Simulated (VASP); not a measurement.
# MgGe3N: single point with r2SCAN

MgGe3N:

```
Mg Ge N
1.0
     3.57792    0.00000    0.00000
    -1.78896    3.09857    0.00000
     0.00000    0.00000    8.42914
Mg Ge N
1 3 1
Direct
  0.00000 0.00000 0.02664
  0.33333 0.66667 0.30846
  0.66667 0.33333 0.51027
  0.00000 0.00000 0.69273
  0.33333 0.66667 0.09291
```

```
Program                : VASP 6.6.1
Task                   : single point
Functional             : r2SCAN
Potentials or basis    : VASP PAW PBE potentials, release 64 (Mg, Ge_d, N)
Cutoff                 : 520 eV
k mesh                 : 12 × 12 × 4
Occupations            : gaussian, width 0.1 eV
Spin                   : no spin polarisation
Dipole correction      : no
Further INCAR settings : ALGO = Normal; EDIFF = 1e-06; NBANDS = 32
```

The pressure is -2.5 GPa, the largest force is 0.347 eV/Å and the band gap on the k mesh is zero (an odd number of electrons rules out a gap without spin polarisation).

Forces in eV/Å, atoms in the order of the input:
```
Mg   0.000  0.000  0.024
Ge   0.000  0.000 -0.131
Ge   0.000  0.000  0.101
Ge   0.000  0.000 -0.341
N    0.000  0.000  0.347
```

Stress tensor (GPa, compression positive):
```
-1.71  0.00  0.00
 0.00 -1.71  0.00
 0.00  0.00 -4.19
```

Levels at points of the mesh, in eV from the Fermi level:
| k point | band 21 | band 22 | band 23 | band 24 | band 25 | band 26 | band 27 | band 28 | band 29 | band 30 |
| --- | --- | --- | --- | --- | --- | --- | --- | --- | --- | --- |
| (0.00, 0.00, 0.00) | -2.15 | -2.15 | 1.65 | 1.65 | 2.60 | 3.25 | 3.41 | 3.41 | 5.80 | 5.82 |
| (0.50, 0.00, 0.00) | -4.08 | -2.91 | -2.77 | -0.85 | -0.59 | 0.94 | 2.35 | 2.68 | 4.60 | 5.10 |
| (0.00, 0.00, 0.50) | -2.15 | -1.93 | 0.51 | 1.66 | 1.66 | 3.34 | 3.34 | 4.19 | 5.83 | 5.96 |
| (0.50, 0.00, 0.50) | -3.70 | -3.30 | -2.75 | -0.95 | -0.93 | 1.09 | 2.57 | 3.58 | 4.44 | 4.96 |

It took 26 min on 1 thread of Oxide Virtual Turin-like Processor (shared host), peak memory 0.32 GiB.

Caveat: the PAW data sets were made with another functional, which shifts forces and pressure a little; an odd number of electrons without spin polarisation forces a metal; a magnetic or distorted state may lie lower.
